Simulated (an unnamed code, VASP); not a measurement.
## One calculation of CsEu, two programs

Contents of INCAR:

```
SYSTEM = CsEu
PREC = Accurate
ENCUT = 520
EDIFF = 1E-6
ISMEAR = -1
SIGMA = 0.05
LREAL = .FALSE.
LASPH = .TRUE.
NELM = 150
ALGO = Normal
ISIF = 2
LWAVE = .FALSE.
LCHARG = .FALSE.
ISPIN = 2
MAGMOM = 8.8 0
LORBIT = 11
NUPDOWN = 8.8
LMAXMIX = 6
GGA = PE
NBANDS = 24
```

KPOINTS

```
Automatic mesh
0
G
  6 6 3
  0 0 0
```

The input POSCAR:

```
CsEu
1.0
    4.4644198847      0.0000000000      0.0000000000
   -2.2322099423      3.8663010333      0.0000000000
    0.0000000000      0.0000000000      8.0086310000
Eu Cs
1 1
Direct
    0.6666666667      0.3333333333      0.0000000000
    0.0000000000      0.0000000000      0.5000000000
```

File input.yaml:

```yaml
crystal:
  lattice:
    - [4.4644198847, 0.0, 0.0]
    - [-2.2322099423, 3.8663010333, 0.0]
    - [0.0, 0.0, 8.008631]
  atoms:
    - { symbol: Eu, position: [0.6666666667, 0.3333333333, 0.0], spin: 8.8 }
    - { symbol: Cs, position: [0.0, 0.0, 0.5] }
hamiltonian:
  xc: pbe
  pseudopotentials: { kind: paw }
magnetization:
  spin_polarized: true
  initial_magnetization: 8.8
  spin_locking: { lock_magnetization: hard }
kpoints:
  mp_grid: { grid: [6, 6, 3] }
scf:
  occupations: { method: fermi_dirac, width: 0.05 }
  lower_state_search: "off"
output:
  forces: true
  stress: true
  eigenvalues: true
```

Alike in both runs: task single point; functional PBE; k mesh 6 × 6 × 3; occupations fermi-dirac, width 0.05 eV; collinear spin; fixed moment 8.8 μB.

```csv
,VASP,unnamed code
version,VASP 6.6.1,unnamed code
potentials or method,"VASP PAW PBE potentials, release 64 (Eu, Cs_sv)",unnamed-code PAW
plane-wave cutoff (eV),520,420
valence electrons in the cell,26,26
```

VASP gave:

```
pressure (GPa)                                                : -0.5
traceless stress, the component that is largest in VASP (GPa) : 0.29
net moment per atom (μB)                                      : 4.40
size of the moment on the site where the two differ most (μB) : 6.87
```

Task: Which values does the unnamed code return?

Result: Pressure (GPa): -0.5; traceless stress, the component that is largest in VASP (GPa): 0.28; net moment per atom (μB): 4.40; size of the moment on the site where the two differ most (μB): 7.59.

Site moments also hang on the region over which each program counts them.

Spin-orbit coupling is off throughout.

Cost of the runs:

- unnamed code: 7.2 s of wall time on 2 threads of an Intel Xeon Platinum 8375C (Ice Lake), started by `dft run input.yaml --threads 2 --pin off --max-ram 5632MiB --backend cpu --events-out ev --progress --plain --runs-dir out`.

Each run was timed once on a shared host, so it is rough. A run may also have computed things that aren't shown. The unnamed code was a development build. These times show the scale of the cost.
